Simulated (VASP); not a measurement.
# Pd (Fm-3m) in VASP: further runs

Runs on Pd. Level: PBEsol. Tasks: electric field gradients.

All numbers are computed with VASP 6.6.1; they aren't measurements. Logs are shortened: lines on timing, memory, paths and dates and some standing lists are left out, and cuts for length are marked.

## (1) The cell of the first run

Symmetry: Fm-3m, No. 225, cubic system. Conventional cell: a = 3.893 Å, b = 3.893 Å, c = 3.893 Å, α = 90.00°, β = 90.00°, γ = 90.00°. Pd (site symmetry m-3m) has 12 Pd at 2.75 Å within 3.6 Å.

## (2) Electric field gradients, PBEsol

The input, INCAR:

```
PREC = Accurate
ENCUT = 400
EDIFF = 1E-8
ISMEAR = -1
SIGMA = 0.05
LREAL = F
LASPH = T
NELM = 120
ALGO = Normal
ISIF = 2
LWAVE = F
LCHARG = F
GGA = PS
LEFG = T
NBANDS = 50
GGA_COMPAT = F
```

The input, KPOINTS:

```
Automatic mesh
0
Gamma
  3 3 3
```

The input, POSCAR:

```
Pd
1.0
    0.0000000000      3.8930000000      3.8930000000
    3.8930000000      0.0000000000      3.8930000000
    3.8930000000      3.8930000000      0.0000000000
Pd
8
Direct
    0.0000000000      0.0000000000      0.0000000000
    0.0000000000      0.0000000000      0.5000000000
    0.0000000000      0.5000000000      0.0000000000
    0.0000000000      0.5000000000      0.5000000000
    0.5000000000      0.0000000000      0.0000000000
    0.5000000000      0.0000000000      0.5000000000
    0.5000000000      0.5000000000      0.0000000000
    0.5000000000      0.5000000000      0.5000000000
```

Potentials or basis: VASP PAW PBE potentials, release 64 (Pd).

Started as:

```sh
> cat potpaw_PBE.64/Pd/POTCAR > POTCAR
> mpirun -np 1 vasp_std > vasp.out
```

OUTCAR:

```text
PREC = Accurate
   ENCUT = 400
   EDIFF = 1E-8
   ISMEAR = -1
   LREAL = F
   LASPH = T
   NELM = 120
   ISIF = 2
   GGA = PS

 ion  position               nearest neighbor table
   1  0.000  0.000  0.000-   2 2.75   3 2.75   5 2.75   2 2.75   4 2.75   6 2.75   3 2.75   4 2.75
                             7 2.75   5 2.75   6 2.75   7 2.75
   2  0.000  0.000  0.500-   1 2.75   4 2.75   6 2.75   1 2.75   3 2.75   5 2.75   3 2.75   4 2.75
                             8 2.75   5 2.75   6 2.75   8 2.75
   3  0.000  0.500  0.000-   1 2.75   4 2.75   7 2.75   2 2.75   4 2.75   8 2.75   1 2.75   2 2.75
                             5 2.75   5 2.75   7 2.75   8 2.75
   4  0.000  0.500  0.500-   2 2.75   3 2.75   8 2.75   1 2.75   3 2.75   7 2.75   1 2.75   2 2.75
                             6 2.75   6 2.75   7 2.75   8 2.75
   5  0.500  0.000  0.000-   1 2.75   6 2.75   7 2.75   2 2.75   6 2.75   8 2.75   3 2.75   7 2.75
                             8 2.75   1 2.75   2 2.75   3 2.75
   6  0.500  0.000  0.500-   2 2.75   5 2.75   8 2.75   1 2.75   5 2.75   7 2.75   4 2.75   7 2.75
                             8 2.75   1 2.75   2 2.75   4 2.75
   7  0.500  0.500  0.000-   3 2.75   5 2.75   8 2.75   4 2.75   6 2.75   8 2.75   1 2.75   5 2.75
                             6 2.75   1 2.75   3 2.75   4 2.75
   8  0.500  0.500  0.500-   4 2.75   6 2.75   7 2.75   3 2.75   5 2.75   7 2.75   2 2.75   5 2.75
                             6 2.75   2 2.75   3 2.75   4 2.75

  LATTYP: Found a face centered cubic cell.
 ALAT       =     7.7860000000

  Lattice vectors:

 A1 = (   0.0000000000,   3.8930000000,   3.8930000000)
 A2 = (   3.8930000000,   0.0000000000,   3.8930000000)
 A3 = (   3.8930000000,   3.8930000000,   0.0000000000)

Analysis of symmetry for initial positions (statically):
=====================================================================
 Subroutine PRICEL returns following result:

  LATTYP: Found a face centered cubic cell.
 ALAT       =     3.8930000000

  Lattice vectors:

 A1 = (   0.0000000000,   1.9465000000,   1.9465000000)
 A2 = (   1.9465000000,   0.0000000000,   1.9465000000)
 A3 = (   1.9465000000,   1.9465000000,   0.0000000000)

   8 primitive cells build up your supercell.

 Routine SETGRP: Setting up the symmetry group for a
 face centered cubic supercell.

 Subroutine GETGRP returns: Found 48 space group operations
 (whereof 48 operations were pure point group operations)
 out of a pool of 48 trial point group operations.

The static configuration has the point symmetry O_h .

Analysis of symmetry for dynamics (positions and initial velocities):
=====================================================================
 Subroutine PRICEL returns following result:

  LATTYP: Found a face centered cubic cell.
 ALAT       =     3.8930000000

  Lattice vectors:

 A1 = (   0.0000000000,   1.9465000000,   1.9465000000)
 A2 = (   1.9465000000,   0.0000000000,   1.9465000000)
 A3 = (   1.9465000000,   1.9465000000,   0.0000000000)

   8 primitive cells build up your supercell.

 Routine SETGRP: Setting up the symmetry group for a
 face centered cubic supercell.

 Subroutine GETGRP returns: Found 48 space group operations
 (whereof 48 operations were pure point group operations)
 out of a pool of 48 trial point group operations.

The dynamic configuration has the point symmetry O_h .

 Subroutine INISYM returns: Found 48 space group operations
 (whereof 48 operations are pure point group operations),
 and found     8 'primitive' translations

----------------------------------------------------------------------------------------

                                     Primitive cell

  volume of cell :      14.7500

  direct lattice vectors                    reciprocal lattice vectors
     0.000000000  1.946500000  1.946500000    -0.256871307  0.256871307  0.256871307
     1.946500000  0.000000000  1.946500000     0.256871307 -0.256871307  0.256871307
     1.946500000  1.946500000  0.000000000     0.256871307  0.256871307 -0.256871307

  length of vectors
     2.752766699  2.752766699  2.752766699     0.444914156  0.444914156  0.444914156

  position of ions in fractional coordinates (direct lattice)
     0.000000000  0.000000000  0.000000000

  ion indices of the primitive-cell ions
   primitive index   ion index
                 1           1

----------------------------------------------------------------------------------------

 KPOINTS: Automatic mesh

Automatic generation of k-mesh.
 Grid dimensions read from file:
 generate k-points for:    3    3    3

 Generating k-lattice:

  Cartesian coordinates                     Fractional coordinates (reciprocal lattice)
    -0.042811885  0.042811885  0.042811885     0.333333333  0.000000000  0.000000000
     0.042811885 -0.042811885  0.042811885     0.000000000  0.333333333  0.000000000
     0.042811885  0.042811885 -0.042811885     0.000000000  0.000000000  0.333333333

  Length of vectors
     0.074152359  0.074152359  0.074152359

  Shift w.r.t. Gamma in fractional coordinates (k-lattice)
     0.000000000  0.000000000  0.000000000

 Subroutine IBZKPT returns following result:
 ===========================================

 Found      4 irreducible k-points:

 Following reciprocal coordinates:
            Coordinates               Weight
  0.000000  0.000000  0.000000      1.000000
  0.333333  0.000000  0.000000      8.000000
  0.333333  0.333333  0.000000      6.000000
 -0.333333  0.333333  0.000000     12.000000
   k-points           NKPTS =      4   k-points in BZ     NKDIM =      4   number of bands    NBANDS=     50
   number of dos      NEDOS =    301   number of ions     NIONS =      8
   total plane-waves  NPLWV =  46656
   dimension x,y,z NGX =    36 NGY =   36 NGZ =   36
   dimension x,y,z NGXF=    72 NGYF=   72 NGZF=   72
   ions per type =               8
   NGX,Y,Z   is equivalent  to a cutoff of  10.87, 10.87, 10.87 a.u.
   NGXF,Y,Z  is equivalent  to a cutoff of  21.74, 21.74, 21.74 a.u.
 SYSTEM =  unknown system
   PREC   = accura    normal or accurate (medium, high low for compatibility)
   ISTART =      0    job   : 0-new  1-cont  2-samecut
   ICHARG =      2    charge: 1-file 2-atom 10-const
   ISPIN  =      1    spin polarized calculation?
   LNONCOLLINEAR =      F non collinear calculations
   LSORBIT =      F    spin-orbit coupling
   LASPH  =      T    aspherical Exc in radial PAW
   ENCUT  =  400.0 eV  29.40 Ry    5.42 a.u.   8.98  8.98  8.98*2*pi/ulx,y,z
   NELM   =    120;   NELMIN=  2; NELMDL= -5     # of ELM steps
   EDIFF  = 0.1E-07   stopping-criterion for ELM
   LREAL  =      F    real-space projection
   EDIFFG = 0.1E-06   stopping-criterion for IOM
   NSW    =      0    number of steps for IOM
   IBRION =     -1    ionic relax: 0-MD 1-quasi-New 2-CG
   NFREE  =      0    steps in history (QN), initial steepest desc. (CG)
   ISIF   =      2    stress and relaxation
   ISYM   =      2    0-nonsym 1-usesym 2-fastsym
   POTIM  = 0.5000    time-step for ionic-motion
   TEBEG  =    0.0;   TEEND  =   0.0 temperature during run
   PSTRESS=    0.0 pullay stress
   NELECT =      80.0000    total number of electrons
   NUPDOWN=      -1.0000    fix difference up-down
   EMIN   =  10.00;   EMAX   =-10.00  energy-range for DOS
   EFERMI =   0.00;   METHOD = LEGACY
   ISMEAR =    -1;   SIGMA  =   0.05  broadening in eV -4-tet -1-fermi 0-gaus
   EFERMI_NEDOS =   21; number of points for ismear=-14 and -15
   IALGO  =     38    algorithm
   IMIX   =      4    mixing-type and parameters
     AMIX     =   0.40;   BMIX     =  1.00
     AMIX_MAG =   1.60;   BMIX_MAG =  1.00
  volume/ion in A,a.u.               =      14.75        99.54
  Fermi-wavevector in a.u.,A,eV,Ry     =   1.438171  2.717748 28.141404  2.068335
  Thomas-Fermi vector in A             =   2.557167
   LORBIT       =      0    0 simple, 1 ext, 2 COOP (PROOUT), +10 PAW based schemes
   GGA     = PS    functional components
   LHFCALC =     F    Hartree Fock is set to
   AEXX    =    0.0000 exact exchange contribution
   IVDW    =     0    specifies the selected vdW correction
   LEPSILON=     F    determine dielectric tensor
   LRPA    =     F    only Hartree local field effects (RPA)
 non-spin polarized calculation
  energy-cutoff  :      400.00
  volume of cell :      118.00
 maximum number of plane-waves:      2139
   NGX = 17   NGY = 17   NGZ = 17

 number of electron      79.9999971 magnetization

 Free energy of the ion-electron system (eV)
  ---------------------------------------------------
  ext. energy  EPLUGINS =         0.00000000
  ---------------------------------------------------
  free energy    TOTEN  =       -47.86782328 eV

  energy without entropy =      -47.72130514  energy(sigma->0) =      -47.79456421

 E-fermi :   9.5229     XC(G=0): -13.3936

 val. band max:        9.5160625759   @ k =   0.0000   0.0000   0.0000
 cond. band min:       9.5590067397   @ k =   0.3333   0.0000   0.0000
 fundamental gap:      0.0429441638
 Fermi energy:         9.5228518354

 k-point     1 :       0.0000    0.0000    0.0000
  band No.  band energies     occupation
      1       2.3802      2.00000
      2       4.1530      2.00000
      3       4.1530      2.00000
      4       4.1530      2.00000
      5       4.2361      2.00000
      6       4.2361      2.00000
[... 42 lines left out ...]
     49      16.8369      0.00000
     50      16.8369      0.00000

 k-point     2 :       0.3333    0.0000    0.0000
  band No.  band energies     occupation
      1       3.3082      2.00000
      2       4.3368      2.00000
      3       4.6281      2.00000
      4       4.6281      2.00000
      5       4.6281      2.00000
      6       4.7957      2.00000
[... 42 lines left out ...]
     49      17.6158      0.00000
     50      17.6158      0.00000

 k-point     3 :       0.3333    0.3333    0.0000
  band No.  band energies     occupation
      1       3.6197      2.00000
      2       4.6419      2.00000
      3       4.8804      2.00000
      4       4.8804      2.00000
      5       4.9244      2.00000
      6       4.9865      2.00000
[... 42 lines left out ...]
     49      19.5048      0.00000
     50      19.5048      0.00000

 k-point     4 :      -0.3333    0.3333    0.0000
  band No.  band energies     occupation
      1       4.5686      2.00000
      2       4.7937      2.00000
      3       4.7937      2.00000
      4       5.1721      2.00000
      5       5.4981      2.00000
      6       5.4981      2.00000
[... 42 lines left out ...]
     49      17.1631      0.00000
     50      17.1631      0.00000

------------------------ aborting loop because EDIFF is reached ----------------------------------------

  FORCE on cell =-STRESS in cart. coord.  units (eV):
  Direction    XX          YY          ZZ          XY          YZ          ZX
  --------------------------------------------------------------------------------------
  -------------------------------------------------------------------------------------
  Total       -3.4681194     -3.4681194     -3.4681194      0.0000000      0.0000000      0.0000000
  in kB      -47.0892106    -47.0892106    -47.0892106      0.0000000      0.0000000      0.0000000
  external PRESSURE =     -47.0892106 kB  Pullay stress =       0.0000000 kB

 VOLUME and BASIS-vectors are now :
 -----------------------------------------------------------------------------
  energy-cutoff  :      400.00
  volume of cell :      118.00
      direct lattice vectors                 reciprocal lattice vectors
     0.000000000  3.893000000  3.893000000    -0.128435654  0.128435654  0.128435654
     3.893000000  0.000000000  3.893000000     0.128435654 -0.128435654  0.128435654
     3.893000000  3.893000000  0.000000000     0.128435654  0.128435654 -0.128435654

 POSITION                                       TOTAL-FORCE (eV/Angst)
 -----------------------------------------------------------------------------------
      0.00000      0.00000      0.00000         0.000000     -0.000000     -0.000000
      1.94650      1.94650      0.00000         0.000000     -0.000000      0.000000
      1.94650      0.00000      1.94650         0.000000     -0.000000      0.000000
      3.89300      1.94650      1.94650         0.000000     -0.000000     -0.000000
      0.00000      1.94650      1.94650        -0.000000      0.000000      0.000000
      1.94650      3.89300      1.94650        -0.000000     -0.000000     -0.000000
      1.94650      1.94650      3.89300        -0.000000     -0.000000      0.000000
      3.89300      3.89300      3.89300        -0.000000      0.000000     -0.000000
 -----------------------------------------------------------------------------------
    total drift:                                0.000000      0.000000      0.000000

  FREE ENERGIE OF THE ION-ELECTRON SYSTEM (eV)
  ---------------------------------------------------
  free  energy   TOTEN  =       -47.8678232817 eV

  energy  without entropy=      -47.7213051405  energy(sigma->0) =      -47.79456421

 Electric field gradients (V/A^2)
---------------------------------------------------------------------
 ion       V_xx      V_yy      V_zz      V_xy      V_xz      V_yz
---------------------------------------------------------------------
   1      -0.000    -0.000     0.000     0.001     0.001     0.001
   2      -0.000    -0.000     0.000     0.001     0.001     0.001
   3      -0.000    -0.000     0.000     0.001     0.001     0.001
   4      -0.000    -0.000     0.000     0.001     0.001     0.001
   5      -0.000    -0.000     0.000     0.001     0.001     0.001
   6      -0.000    -0.000     0.000     0.001     0.001     0.001
   7      -0.000    -0.000     0.000     0.001     0.001     0.001
   8      -0.000    -0.000     0.000     0.001     0.001     0.001
---------------------------------------------------------------------

 Electric field gradients after diagonalization (V/A^2)
 (convention: |V_zz| > |V_xx| > |V_yy|)
----------------------------------------------------------------------
 ion       V_xx      V_yy      V_zz     asymmetry (V_yy - V_xx)/ V_zz
----------------------------------------------------------------------
   1      -0.001    -0.001     0.001       0.000
   2      -0.001    -0.001     0.001       0.000
   3      -0.001    -0.001     0.001       0.000
   4      -0.001    -0.001     0.001       0.000
   5      -0.001    -0.001     0.001       0.000
   6      -0.001    -0.001     0.001       0.000
   7      -0.001    -0.001     0.001       0.000
   8      -0.001    -0.001     0.001       0.000
----------------------------------------------------------------------

           NMR quadrupolar parameters

 Cq : quadrupolar parameter    Cq=e*Q*V_zz/h
 eta: asymmetry parameters     (V_yy - V_xx)/ V_zz
 Q  : nuclear electric quadrupole moment in mb (millibarn)
----------------------------------------------------------------------
 ion       Cq(MHz)       eta       Q (mb)
----------------------------------------------------------------------
   1       0.000       0.000       1.000
   2       0.000       0.000       1.000
   3       0.000       0.000       1.000
   4       0.000       0.000       1.000
   5       0.000       0.000       1.000
   6       0.000       0.000       1.000
   7       0.000       0.000       1.000
   8       0.000       0.000       1.000
----------------------------------------------------------------------
```

Wall time 42 s (1 thread of Intel Xeon 8481C, shared host); peak memory 0.19 GiB.

Results:

```yaml
Free_energy: -47.8678 eV
Pressure: -4.7 GPa
Band_gap_on_the_k_mesh: zero (bands 40 and 41 overlap by 0.48 eV)
Largest_electric_field_gradient_by_atom: under 0.05 V/Å² on every atom
```

Caveat: the k points lie up to 0.47 Å⁻¹ apart; the PAW data sets were made with another functional, which shifts forces and pressure a little.

[end of part 1 of 3]

The gap in the log of VASP goes by the Fermi energy; the results here count the filled bands.